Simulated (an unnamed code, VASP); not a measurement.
Two plane-wave programs on H6C2SO2

```
H C S O
1.0
     3.76961   -4.02539    0.00000
     3.76961    4.02539    0.00000
     0.00000    0.00000    8.19543
H C S O
12 4 2 4
Direct
  0.79962 0.20038 0.53043
  0.20038 0.79962 0.03043
  0.20038 0.79962 0.46957
  0.79962 0.20038 0.96957
  0.76526 0.47440 0.41420
  0.23474 0.52560 0.91420
  0.47440 0.76526 0.58580
  0.52560 0.23474 0.08580
  0.23474 0.52560 0.58580
  0.76526 0.47440 0.08580
  0.52560 0.23474 0.41420
  0.47440 0.76526 0.91420
  0.72220 0.27780 0.42037
  0.27780 0.72220 0.92037
  0.27780 0.72220 0.57963
  0.72220 0.27780 0.07963
  0.85950 0.14050 0.25000
  0.14050 0.85950 0.75000
  0.12010 0.21165 0.25000
  0.87990 0.78835 0.75000
  0.21165 0.12010 0.75000
  0.78835 0.87990 0.25000
```

Alike in both runs: functional PBE; k mesh 4 × 4 × 4; occupations gaussian, width 0.02 eV; no spin polarisation.

The unnamed code relaxed the structure, and its values are those at the end. VASP's run is a single point on that final structure, the one shown.

|  | VASP | unnamed code |
| --- | --- | --- |
| version | VASP 6.6.1 | unnamed code |
| potentials or method | VASP PAW PBE potentials, release 64 (H, C, S, O) | scalar-relativistic, plane waves, PAW |
| plane-wave cutoff (eV) | 520 | 420 |
| valence electrons in the cell | 64 | 64 |

|  | VASP | unnamed code | unnamed code less VASP |
| --- | --- | --- | --- |
| gap on the k mesh at the Fermi level (eV) | 5.94 | 5.94 | +0.007 |
| least direct gap on the mesh (eV) | 5.94 | 5.94 | +0.007 |
| pressure (GPa) | -0.5 | 0.0 | +0.49 |
| rms of the force components (eV/Å) | 0.058 | 0.001 | -0.0568 |

With one functional, cell and mesh, what is left measures potentials, basis and numerics.

Time and hardware:

- unnamed code: 69 s of wall time on 8 threads of an Arm Neoverse V2, started by `dft run input.yaml --threads 8 --pin off --max-ram 22528MiB --backend cpu --events-out ev --progress --plain --runs-dir out`.

Each time is that of a single run on a host shared with other jobs, which can slow it. The unnamed code's time covers its whole relaxation, of 28 steps. The unnamed code was a development build. These times show the scale of the cost.
